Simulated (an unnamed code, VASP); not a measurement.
**Two plane-wave programs on GaN**

```
Ga N
1.0
    -3.18000    0.00000    0.00000
    -1.59000   -2.75396    0.00000
    -3.57750   -2.06547   10.33200
Ga N
4 4
Direct
  0.65365 0.65365 0.90625
  0.02865 0.02865 0.40625
  0.54948 0.54948 0.15625
  0.17448 0.17448 0.65625
  0.26302 0.26302 0.09375
  0.88802 0.88802 0.59375
  0.40885 0.40885 0.34375
  0.03385 0.03385 0.84375
```

Alike in both runs: task single point; functional LDA; k mesh 10 × 10 × 3; occupations gaussian, width 0.05 eV; no spin polarisation.

```csv
,VASP,unnamed code
version,VASP 6.6.1,unnamed code
potentials or method,"VASP PAW LDA potentials, release 64 (Ga_d, N), cutoff 520 eV","scalar-relativistic, plane waves, PAW"
valence electrons in the cell,72,72
```

```tsv
	VASP	unnamed code	unnamed code less VASP
gap on the k mesh at the Fermi level (eV)	1.39	1.38	-0.016
least direct gap on the mesh (eV)	1.39	1.38	-0.016
pressure (GPa)	-4.9	-5.8	-0.98
traceless stress, the component that is largest in VASP (GPa)	4.51	4.62	+0.108
rms of the force components (eV/Å)	0.319	0.317	-0.0017
```

LDA's correlation is that of Perdew and Zunger in VASP and of Perdew and Wang (1992) in the unnamed code. Atom by atom the forces differ by 0.010 eV/Å (rms over components).

Run times:

|  | VASP | unnamed code |
| --- | --- | --- |
| wall time | not given | 18 s |
| run on | 1 core | 2 threads |
| processor | Intel Xeon Platinum 8259CL (Skylake/Cascade Lake) | Arm Neoverse V1 |
| launch command | `mpirun -np 1 vasp_std > vasp.out` | `dft run input.yaml --threads 2 --pin off --max-ram 5120MiB --backend cpu --events-out ev --progress --plain --runs-dir out` |

Each time is that of a single run on a shared host, so it is rough. A time includes anything else that the run computed. The unnamed code was a development build. These times show the scale of the cost.
